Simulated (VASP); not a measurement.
Here is a VASP 6.6.1 calculation.

File INCAR:

```
  PREC = Accurate
  ENCUT = 600
  EDIFF = 1E-6
  ISMEAR = 0
  SIGMA = 0.02
  LREAL = F
  LASPH = T
  NELM = 120
  ALGO = Normal
  ISIF = 2
  LWAVE = F
  LCHARG = F
  GGA = CA
  NBANDS = 35
  GGA_COMPAT = F
```

The input KPOINTS:

```
regular mesh
0
Gamma
  6 6 6
```

POSCAR

```
Al2O3
1.0
    2.3643500267      1.3650581079      4.2967120094
   -2.3643500267      1.3650581079      4.2967120094
    0.0000000000     -2.7301162652      4.2967119936
Al O
4 6
Direct
    0.3519805804      0.3519805804      0.3519805804
    0.1480194196      0.1480194196      0.1480194196
    0.6480194196      0.6480194196      0.6480194196
    0.8519805804      0.8519805804      0.8519805804
    0.5558300462      0.9441699538      0.2500000000
    0.2500000000      0.5558300462      0.9441699538
    0.9441699538      0.2500000000      0.5558300462
    0.4441699538      0.0558300462      0.7500000000
    0.7500000000      0.4441699538      0.0558300462
    0.0558300462      0.7500000000      0.4441699538
```

Potentials or basis: VASP PAW LDA potentials, release 64 (Al, O).

Launch:

```bash
$ cat potpaw_LDA.64/Al/POTCAR potpaw_LDA.64/O/POTCAR > POTCAR
$ mpirun -np 1 vasp_std > vasp.out
```

Task: Estimate the band gap on the k mesh.

Result: 6.45 eV.

Task: Estimate the largest force.

Result: 0.005 eV/Å.

Task: Predict the pressure.

Result: 0.5 GPa.

Stress tensor (GPa, compression positive):
```
0.58 0.00 0.00
0.00 0.58 0.00
0.00 0.00 0.39
```

A k mesh can miss the band edges.

The LDA single point behind this (10 atoms in its input) took 2.3 min (wall time) on one MPI rank of Intel Xeon (Emerald Rapids). The host was shared with other jobs, which can slow a run.
